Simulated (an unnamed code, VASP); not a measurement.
WSeS: VASP beside the unnamed code

```
S W Se
1.0
     3.21969    0.00000    0.00000
    -1.60985    2.78834    0.00000
     0.00000    0.00000   24.76000
S W Se
1 1 1
Direct
  0.66667 0.33333 0.57506
  0.33333 0.66667 0.63664
  0.66667 0.33333 0.70527
```

Alike in both runs: task single point; functional PBEsol; dispersion D4; k mesh 12 × 12 × 1; occupations gaussian, width 0.04 eV; no spin polarisation.

|  | VASP | unnamed code |
| --- | --- | --- |
| version | VASP 6.6.1 | unnamed code |
| potentials or method | VASP PAW PBE potentials, release 64 (S, W_sv, Se), cutoff 400 eV | scalar-relativistic, plane waves, PAW |
| valence electrons in the cell | 26 | 36 |

The unnamed code gave:

```
gap on the k mesh at the Fermi level (eV) : 1.77
least direct gap on the mesh (eV)         : 1.77
rms of the force components (eV/Å)        : 0.014
```

Task: What did VASP give for the same quantities?

Result: gap on the k mesh at the Fermi level (eV): 1.77; least direct gap on the mesh (eV): 1.77; rms of the force components (eV/Å): 0.026.

VASP's potentials were made for PBE, not for PBEsol, and the unnamed code warns of the same on its side. Atom by atom the forces differ by 0.025 eV/Å (rms over components). VASP's potentials hold 26 valence electrons a cell and the unnamed code's 36, so a difference there can come from the potentials and not from the codes. The unnamed code's warnings: xc potential rough in thin density.

Spin-orbit coupling is off throughout.

Run times:

|  | VASP | unnamed code |
| --- | --- | --- |
| wall time | not given | 4.3 s |
| run on | 1 core | 2 threads |
| processor | Intel Xeon Platinum 8259CL (Skylake/Cascade Lake) | Intel Xeon 6975P-C (Granite Rapids) |
| launch command | `mpirun -np 1 vasp_std > vasp.out` | `dft run input.yaml --threads 2 --pin off --max-ram 5120MiB --backend cpu --events-out ev --progress --plain --runs-dir out` |

Each run was timed once on a host shared with other jobs, which can slow it. A run may also have computed things that aren't shown. The unnamed code was a development build. These times show the scale of the cost.
